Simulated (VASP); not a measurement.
A run of VASP 6.6.1 is set up as follows.

Contents of POSCAR:

```
BaTiO3
1.0
    4.0336446067      0.0000000000      0.0000000000
    0.0000000000      4.0336446067      0.0000000000
    0.0000000000      0.0000000000      4.0336446067
Ba Ti O
1 1 3
Direct
    0.0000000000      0.0000000000      0.0000000000
    0.5000000000      0.5000000000      0.5000000000
    0.5000000000      0.5000000000      0.0000000000
    0.5000000000      0.0000000000      0.5000000000
    0.0000000000      0.5000000000      0.5000000000
```

Contents of INCAR.step1:

```
PREC     = Accurate       # precision mode
ENCUT    = 660            # plane-wave cutoff, eV
ISMEAR   = 0              # smearing method
SIGMA    = 0.01           # smearing width, eV
LREAL    = F              # projectors in reciprocal space
LASPH    = T              # aspherical terms in the spheres
NELM     = 120            # most SCF steps
NBANDS   = 28             # bands
GGA      = PE             # functional
ALGO     = Normal         # electronic algorithm
EDIFF    = 1E-5           # SCF threshold, eV
LWAVE    = T              # write WAVECAR
LCHARG   = F              # write CHGCAR
GGA_COMPAT= F
```

Contents of INCAR.step2:

```
PREC     = Accurate       # precision mode
ENCUT    = 660            # plane-wave cutoff, eV
EDIFF    = 1E-6           # SCF threshold, eV
ISMEAR   = 0              # smearing method
SIGMA    = 0.01           # smearing width, eV
LREAL    = F              # projectors in reciprocal space
LASPH    = T              # aspherical terms in the spheres
NELM     = 120            # most SCF steps
ALGO     = Normal         # electronic algorithm
ISIF     = 2              # what is computed and relaxed
LWAVE    = F              # write WAVECAR
LCHARG   = F              # write CHGCAR
METAGGA  = R2SCAN         # meta-GGA
LMIXTAU  = T            
NBANDS   = 28             # bands
ISTART   = 1            
GGA_COMPAT= F
```

File KPOINTS:

```
Automatic mesh
0
Gamma
  6 6 6
```

Potentials or basis: VASP PAW PBE potentials, release 64 (Ba_sv, Ti_sv, O).

Run with:

```console
$ cat potpaw_PBE.64/Ba_sv/POTCAR potpaw_PBE.64/Ti_sv/POTCAR potpaw_PBE.64/O/POTCAR > POTCAR
$ cp INCAR.step1 INCAR
$ mpirun -np 1 vasp_std > vasp.out
$ cp INCAR.step2 INCAR
$ mpirun -np 1 vasp_std > vasp.out
```

Problem. Predict the pressure.

Solution. -3.3 GPa.

Problem. Predict the band gap on the k mesh.

Solution. 2.08 eV (least direct gap 2.26 eV).

Caveat: the cell stands under tension; the PAW data sets were made with another functional, which shifts forces and pressure a little; spin-orbit coupling is left out, which moves the levels of the heavy elements. A k mesh can miss the band edges.

Timing: the r2SCAN single point behind this (5 atoms in its input) took 2.9 min (wall time) on one MPI rank of Intel Xeon 8481C. The host was shared, so the time is rough.
